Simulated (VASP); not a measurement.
# SmTa3Cl2 (P3m1) in VASP: a series of runs

SmTa3Cl2 is run at these levels: PBE; tasks: single point.

All numbers are computed with VASP 6.6.1; they aren't measurements. Logs are shortened: lines on timing, memory, paths and dates and some standing lists are left out, and cuts for length are marked.

### Step 1. The cell of the first run

The structure is trigonal, space group P3m1 (No. 156). Conventional cell: a = 6.017 Å, b = 6.017 Å, c = 5.522 Å, α = 90.00°, β = 90.00°, γ = 120.00°. Within 3.6 Å of Sm (site symmetry 3m) lie 2 Cl at 2.73 to 2.80 Å and 6 Ta at 3.03 Å. Ta (site symmetry m) has 4 Ta at 2.60 to 3.42 Å and 1 Cl at 2.63 Å and 2 Sm at 3.03 Å within 3.5 Å. Cl (site symmetry 3m) has 3 Ta at 2.63 Å and 3 Cl at 3.57 Å within 3.6 Å. Cl (site symmetry 3m) has 2 Sm at 2.73 to 2.80 Å and 3 Cl at 3.57 Å within 3.6 Å.

The cell was built from a structure type or drawn by symmetry, and may not be a known phase.

### Step 2. Single point, PBE

Input file INCAR:

```
PREC = Accurate
ENCUT = 500
EDIFF = 1E-6
ISMEAR = 0
SIGMA = 0.2
LREAL = False
LASPH = True
NELM = 200
ALGO = Normal
ISIF = 2
LWAVE = False
LCHARG = False
GGA = PE
NBANDS = 38
GGA_COMPAT = False
LMAXMIX = 6
```

Input file KPOINTS:

```
Automatic mesh
0
Gamma
  3 3 3
```

Input file POSCAR:

```
SmTa3Cl2
1.0
    6.0174408151      0.0000000000      0.0000000000
   -3.0087204076      5.2112566117      0.0000000000
    0.0000000000      0.0000000000      5.5217316544
Sm Ta Cl
1 3 2
Direct
    0.0000000000      0.0000000000      0.7357011267
    0.5225065096      0.4774934904      0.7821568635
    0.5225065096      0.0450130193      0.7821568635
    0.9549869807      0.4774934904      0.7821568635
    0.3333333333      0.6666666667      0.0962659098
    0.0000000000      0.0000000000      0.2420201531
```

Potentials or basis: VASP PAW PBE potentials, release 64 (Sm_3, Ta_pv, Cl), 4f in core.

Command:

```
cat potpaw_PBE.64/Sm_3/POTCAR potpaw_PBE.64/Ta_pv/POTCAR potpaw_PBE.64/Cl/POTCAR > POTCAR
mpirun -np 1 vasp_std > vasp.out
```

OUTCAR:

```text
PREC = Accurate
   ENCUT = 500
   EDIFF = 1E-6
   ISMEAR = 0
   LREAL = False
   LASPH = True
   NELM = 200
   ISIF = 2
   GGA = PE

 ion  position               nearest neighbor table
   1  0.000  0.000  0.736-   6 2.73   6 2.80   3 3.03   4 3.03   2 3.03   2 3.03   3 3.03   4 3.03

   2  0.523  0.477  0.782-   4 2.60   3 2.60   5 2.63   1 3.03   1 3.03   4 3.42   3 3.42
   3  0.523  0.045  0.782-   4 2.60   2 2.60   5 2.63   1 3.03   1 3.03   4 3.42   2 3.42
   4  0.955  0.477  0.782-   2 2.60   3 2.60   5 2.63   1 3.03   1 3.03   2 3.42   3 3.42
   5  0.333  0.667  0.096-   4 2.63   2 2.63   3 2.63
   6  0.000  0.000  0.242-   1 2.73   1 2.80

  LATTYP: Found a hexagonal cell.
 ALAT       =     6.0174408151
 C/A-ratio  =     0.9176212653

  Lattice vectors:

 A1 = (   6.0174408151,   0.0000000000,   0.0000000000)
 A2 = (  -3.0087204076,   5.2112566117,   0.0000000000)
 A3 = (   0.0000000000,   0.0000000000,   5.5217316544)

Analysis of symmetry for initial positions (statically):
=====================================================================
 Subroutine PRICEL returns:
 Original cell was already a primitive cell.

 Routine SETGRP: Setting up the symmetry group for a
 hexagonal supercell.

 Subroutine GETGRP returns: Found  6 space group operations
 (whereof  6 operations were pure point group operations)
 out of a pool of 24 trial point group operations.

The static configuration has the point symmetry C_3v.

Analysis of symmetry for dynamics (positions and initial velocities):
=====================================================================
 Subroutine PRICEL returns:
 Original cell was already a primitive cell.

 Routine SETGRP: Setting up the symmetry group for a
 hexagonal supercell.

 Subroutine GETGRP returns: Found  6 space group operations
 (whereof  6 operations were pure point group operations)
 out of a pool of 24 trial point group operations.

The dynamic configuration has the point symmetry C_3v.

 Subroutine INISYM returns: Found  6 space group operations
 (whereof  6 operations are pure point group operations),
 and found     1 'primitive' translations

----------------------------------------------------------------------------------------

                                     Primitive cell

  volume of cell :     173.1528

  direct lattice vectors                    reciprocal lattice vectors
     6.017440815  0.000000000  0.000000000     0.166183604  0.095946148  0.000000000
    -3.008720408  5.211256612  0.000000000     0.000000000  0.191892297  0.000000000
     0.000000000  0.000000000  5.521731654     0.000000000  0.000000000  0.181102607

  length of vectors
     6.017440815  6.017440815  5.521731654     0.191892297  0.191892297  0.181102607

  position of ions in fractional coordinates (direct lattice)
     0.000000000  0.000000000  0.735701127
     0.522506510  0.477493490  0.782156863
     0.522506510  0.045013019  0.782156863
     0.954986981  0.477493490  0.782156863
     0.333333333  0.666666667  0.096265910
     0.000000000  0.000000000  0.242020153

  ion indices of the primitive-cell ions
   primitive index   ion index
                 1           1
                 2           2
                 3           3
                 4           4
                 5           5
                 6           6

----------------------------------------------------------------------------------------

 KPOINTS: Automatic mesh

Automatic generation of k-mesh.
 Grid dimensions read from file:
 generate k-points for:    3    3    3

 Generating k-lattice:

  Cartesian coordinates                     Fractional coordinates (reciprocal lattice)
     0.055394535  0.031982049  0.000000000     0.333333333 -0.000000000  0.000000000
     0.000000000  0.063964099  0.000000000     0.000000000  0.333333333  0.000000000
     0.000000000  0.000000000  0.060367536     0.000000000  0.000000000  0.333333333

  Length of vectors
     0.063964099  0.063964099  0.060367536

  Shift w.r.t. Gamma in fractional coordinates (k-lattice)
     0.000000000  0.000000000  0.000000000

 Subroutine IBZKPT returns following result:
 ===========================================

 Found      7 irreducible k-points:

 Following reciprocal coordinates:
            Coordinates               Weight
  0.000000  0.000000  0.000000      1.000000
  0.333333 -0.000000  0.000000      6.000000
  0.333333  0.333333  0.000000      2.000000
  0.000000  0.000000  0.333333      2.000000
  0.333333 -0.000000  0.333333      6.000000
  0.000000  0.333333  0.333333      6.000000
  0.333333  0.333333  0.333333      4.000000
   k-points           NKPTS =      7   k-points in BZ     NKDIM =      7   number of bands    NBANDS=     38
   number of dos      NEDOS =    301   number of ions     NIONS =      6
   total plane-waves  NPLWV =  92160
   dimension x,y,z NGX =    48 NGY =   48 NGZ =   40
   dimension x,y,z NGXF=    96 NGYF=   96 NGZF=   80
   ions per type =               1   3   2
   NGX,Y,Z   is equivalent  to a cutoff of  13.26, 13.26, 12.04 a.u.
   NGXF,Y,Z  is equivalent  to a cutoff of  26.52, 26.52, 24.09 a.u.
 SYSTEM =  unknown system
   PREC   = accura    normal or accurate (medium, high low for compatibility)
   ISTART =      0    job   : 0-new  1-cont  2-samecut
   ICHARG =      2    charge: 1-file 2-atom 10-const
   ISPIN  =      1    spin polarized calculation?
   LNONCOLLINEAR =      F non collinear calculations
   LSORBIT =      F    spin-orbit coupling
   LASPH  =      T    aspherical Exc in radial PAW
   ENCUT  =  500.0 eV  36.75 Ry    6.06 a.u.  10.97 10.97 10.07*2*pi/ulx,y,z
   NELM   =    200;   NELMIN=  2; NELMDL= -5     # of ELM steps
   EDIFF  = 0.1E-05   stopping-criterion for ELM
   LREAL  =      F    real-space projection
   EDIFFG = 0.1E-04   stopping-criterion for IOM
   NSW    =      0    number of steps for IOM
   IBRION =     -1    ionic relax: 0-MD 1-quasi-New 2-CG
   NFREE  =      0    steps in history (QN), initial steepest desc. (CG)
   ISIF   =      2    stress and relaxation
   ISYM   =      2    0-nonsym 1-usesym 2-fastsym
   POTIM  = 0.5000    time-step for ionic-motion
   TEBEG  =    0.0;   TEEND  =   0.0 temperature during run
   PSTRESS=    0.0 pullay stress
   NELECT =      58.0000    total number of electrons
   NUPDOWN=      -1.0000    fix difference up-down
   EMIN   =  10.00;   EMAX   =-10.00  energy-range for DOS
   EFERMI =   0.00;   METHOD = LEGACY
   ISMEAR =     0;   SIGMA  =   0.20  broadening in eV -4-tet -1-fermi 0-gaus
   EFERMI_NEDOS =   21; number of points for ismear=-14 and -15
   IALGO  =     38    algorithm
   IMIX   =      4    mixing-type and parameters
     AMIX     =   0.40;   BMIX     =  1.00
     AMIX_MAG =   1.60;   BMIX_MAG =  1.00
  volume/ion in A,a.u.               =      28.86       194.75
  Fermi-wavevector in a.u.,A,eV,Ry     =   1.136949  2.148522 17.587611  1.292653
  Thomas-Fermi vector in A             =   2.273654
   LORBIT       =      0    0 simple, 1 ext, 2 COOP (PROOUT), +10 PAW based schemes
   GGA     = PE    functional components
   LHFCALC =     F    Hartree Fock is set to
   AEXX    =    0.0000 exact exchange contribution
   IVDW    =     0    specifies the selected vdW correction
   LEPSILON=     F    determine dielectric tensor
   LRPA    =     F    only Hartree local field effects (RPA)
 non-spin polarized calculation
 Gauss-broadening in eV      SIGMA  =   0.20
  energy-cutoff  :      500.00
  volume of cell :      173.15
 maximum number of plane-waves:      4413
 NGX is ok and might be reduce to    48
   NGX = 21   NGY = 21   NGZ = 21

 number of electron      57.9999996 magnetization

 Free energy of the ion-electron system (eV)
  ---------------------------------------------------
  ext. energy  EPLUGINS =         0.00000000
  ---------------------------------------------------
  free energy    TOTEN  =       -39.76242377 eV

  energy without entropy =      -39.62759235  energy(sigma->0) =      -39.69500806

 E-fermi :   2.3809     XC(G=0):  -9.1736

 val. band max:        2.2733665056   @ k =   0.3333   0.3333   0.3333
 cond. band min:       2.4015624842   @ k =   0.3333   0.3333   0.0000
 fundamental gap:      0.1281959786
 Fermi energy:         2.3808779983

 k-point     1 :       0.0000    0.0000    0.0000
  band No.  band energies     occupation
      1     -37.9068      2.00000
      2     -32.6522      2.00000
      3     -32.2180      2.00000
      4     -32.2180      2.00000
      5     -32.2069      2.00000
      6     -32.0456      2.00000
[... 30 lines left out ...]
     37       5.4130      0.00000
     38       6.5264      0.00000

 k-point     2 :       0.3333   -0.0000    0.0000
  band No.  band energies     occupation
      1     -37.9112      2.00000
      2     -32.6018      2.00000
      3     -32.2005      2.00000
      4     -32.1947      2.00000
      5     -32.1801      2.00000
      6     -32.0536      2.00000
[... 30 lines left out ...]
     37       4.8698      0.00000
     38       5.3570      0.00000

 k-point     3 :       0.3333    0.3333    0.0000
  band No.  band energies     occupation
      1     -37.9134      2.00000
      2     -32.5734      2.00000
      3     -32.1926      2.00000
      4     -32.1855      2.00000
      5     -32.1650      2.00000
      6     -32.0581      2.00000
[... 30 lines left out ...]
     37       5.3385      0.00000
     38       5.3717      0.00000

 k-point     4 :       0.0000    0.0000    0.3333
  band No.  band energies     occupation
      1     -37.9065      2.00000
      2     -32.6522      2.00000
      3     -32.2180      2.00000
      4     -32.2180      2.00000
      5     -32.2071      2.00000
      6     -32.0457      2.00000
[... 30 lines left out ...]
     37       5.4948      0.00000
     38       6.2323      0.00000

 k-point     5 :       0.3333   -0.0000    0.3333
  band No.  band energies     occupation
      1     -37.9110      2.00000
      2     -32.6018      2.00000
      3     -32.2006      2.00000
      4     -32.1948      2.00000
      5     -32.1801      2.00000
      6     -32.0538      2.00000
[... 30 lines left out ...]
     37       4.8088      0.00000
     38       5.6193      0.00000

 k-point     6 :       0.0000    0.3333    0.3333
  band No.  band energies     occupation
      1     -37.9110      2.00000
      2     -32.6018      2.00000
      3     -32.2006      2.00000
      4     -32.1948      2.00000
      5     -32.1801      2.00000
      6     -32.0538      2.00000
[... 30 lines left out ...]
     37       4.8255      0.00000
     38       5.6068      0.00000

 k-point     7 :       0.3333    0.3333    0.3333
  band No.  band energies     occupation
      1     -37.9132      2.00000
      2     -32.5734      2.00000
      3     -32.1928      2.00000
      4     -32.1855      2.00000
      5     -32.1650      2.00000
      6     -32.0582      2.00000
[... 30 lines left out ...]
     37       5.4696      0.00000
     38       5.4878      0.00000

------------------------ aborting loop because EDIFF is reached ----------------------------------------

  FORCE on cell =-STRESS in cart. coord.  units (eV):
  Direction    XX          YY          ZZ          XY          YZ          ZX
  --------------------------------------------------------------------------------------
  -------------------------------------------------------------------------------------
  Total       -0.0476849     -0.0476849      0.3389211      0.0000000      0.0000000      0.0000000
  in kB       -0.4412265     -0.4412265      3.1360255      0.0000000      0.0000000      0.0000000
  external PRESSURE =       0.7511909 kB  Pullay stress =       0.0000000 kB

 VOLUME and BASIS-vectors are now :
 -----------------------------------------------------------------------------
  energy-cutoff  :      500.00
  volume of cell :      173.15
      direct lattice vectors                 reciprocal lattice vectors
     6.017440815  0.000000000  0.000000000     0.166183604  0.095946148  0.000000000
    -3.008720408  5.211256612  0.000000000     0.000000000  0.191892297  0.000000000
     0.000000000  0.000000000  5.521731654     0.000000000  0.000000000  0.181102607

 POSITION                                       TOTAL-FORCE (eV/Angst)
 -----------------------------------------------------------------------------------
      0.00000      0.00000      4.06234         0.000000      0.000000     -0.042375
      1.70751      2.48834      4.31886         0.058454     -0.033748     -0.014860
      3.00872      0.23457      4.31886        -0.000000      0.067497     -0.014860
      4.30993      2.48834      4.31886        -0.058454     -0.033748     -0.014860
     -0.00000      3.47417      0.53155         0.000000     -0.000000      0.084623
      0.00000      0.00000      1.33637         0.000000      0.000000      0.002332
 -----------------------------------------------------------------------------------
    total drift:                                0.000001     -0.000000      0.000045

  FREE ENERGIE OF THE ION-ELECTRON SYSTEM (eV)
  ---------------------------------------------------
  free  energy   TOTEN  =       -39.7624237699 eV

  energy  without entropy=      -39.6275923481  energy(sigma->0) =      -39.69500806
```

Run time: 45 s. Hardware: 1 thread of Intel Xeon Platinum 8259CL at 2.50GHz (Skylake/Cascade Lake), shared host; peak memory 0.3 GiB.

Results:

```
Free energy            : -39.7624 eV
Pressure               : 0.1 GPa
Largest force          : 0.085 eV/Å
Band gap on the k mesh : zero (bands 29 and 30 overlap by 0.02 eV)
```

Forces in eV/Å, atoms in the order of the input:
```
Sm   0.000  0.000 -0.042
Ta   0.058 -0.034 -0.015
Ta   0.000  0.067 -0.015
Ta  -0.058 -0.034 -0.015
Cl   0.000  0.000  0.085
Cl   0.000  0.000  0.002
```

Caveat: the k points lie up to 0.40 Å⁻¹ apart; spin-orbit coupling is left out, which moves the levels of the heavy elements; the 4f electrons are frozen in the core, so they carry no moment and show no levels; the run has no spin polarisation. Spin polarisation is off, so any magnetic state and its effect on volume and gap are missing.

### Step 3. Single point, PBE (21.25 Å³/atom)

This run uses another cell than the first one, of 21.25 Å³/atom.

Input file INCAR:

```
ALGO     = Normal         # electronic algorithm
EDIFF    = 1E-6           # SCF threshold, eV
ENCUT    = 500            # plane-wave cutoff, eV
GGA      = PE             # functional
GGA_COMPAT= False        
ISIF     = 2              # what is computed and relaxed
ISMEAR   = 0              # smearing method
LASPH    = True           # aspherical terms in the spheres
LCHARG   = True           # write CHGCAR
LELF     = True           # ELF
LMAXMIX  = 6              # l up to which the mixer works
LREAL    = False          # projectors in reciprocal space
LVHAR    = True         
LWAVE    = False          # write WAVECAR
NBANDS   = 38             # bands
NELM     = 200            # most SCF steps
PREC     = Accurate       # precision mode
SIGMA    = 0.1            # smearing width, eV
```

Input file KPOINTS:

```
k-points
0
Gamma
  6 6 6
```

Input file POSCAR:

```
SmTa3Cl2
1.0
    4.8188237322      0.0000000000      0.0000000000
   -2.4094118661      4.1732237684      0.0000000000
    0.0000000000      0.0000000000      6.3413000877
Sm Ta Cl
1 3 2
Direct
    0.6666666667      0.3333333333      0.9606642504
    0.0000000000      0.0000000000      0.5699110656
    0.3333333333      0.6666666667      0.4593771441
    0.6666666667      0.3333333333      0.4841563801
    0.0000000000      0.0000000000      0.9512693451
    0.3333333333      0.6666666667      0.0746218147
```

Potentials or basis: VASP PAW PBE potentials, release 64 (Sm_3, Ta_pv, Cl), 4f in core.

Command:

```
cat potpaw_PBE.64/Sm_3/POTCAR potpaw_PBE.64/Ta_pv/POTCAR potpaw_PBE.64/Cl/POTCAR > POTCAR
mpirun -np 1 vasp_std > vasp.out
```

Run time: 81 s. Hardware: 1 thread of Intel Xeon 6975P-C (Granite Rapids), shared host; peak memory 0.32 GiB.

It converged, with:

| Item | Value |
| --- | --- |
| Free energy | -45.0578 eV |
| Pressure | 4.3 GPa |
| Largest force | 0.021 eV/Å |
| Band gap on the k mesh | zero (bands 29 and 30 overlap by 0.93 eV) |

Forces on the atoms (eV/Å):
```
Sm   0.000  0.000  0.012
Ta   0.000  0.000 -0.021
Ta   0.000  0.000  0.002
Ta   0.000  0.000  0.001
Cl   0.000  0.000  0.015
Cl   0.000  0.000 -0.009
```

Levels at points of the mesh, in eV from the Fermi level:
| k point | band 27 | band 28 | band 29 | band 30 | band 31 | band 32 |
| --- | --- | --- | --- | --- | --- | --- |
| (0.00, 0.00, 0.00) | -1.03 | -0.32 | 0.26 | 0.26 | 0.91 | 0.91 |
| (0.50, 0.00, 0.00) | -0.93 | -0.86 | -0.62 | -0.55 | 1.73 | 1.78 |
| (0.00, 0.00, 0.50) | -0.99 | 0.38 | 0.38 | 0.65 | 0.65 | 0.66 |
| (0.50, 0.00, 0.50) | -0.92 | -0.80 | -0.60 | 0.62 | 0.77 | 1.70 |

Caveat: the cell stands under pressure; spin-orbit coupling is left out, which moves the levels of the heavy elements; the 4f electrons are frozen in the core, so they carry no moment and show no levels; the run has no spin polarisation.
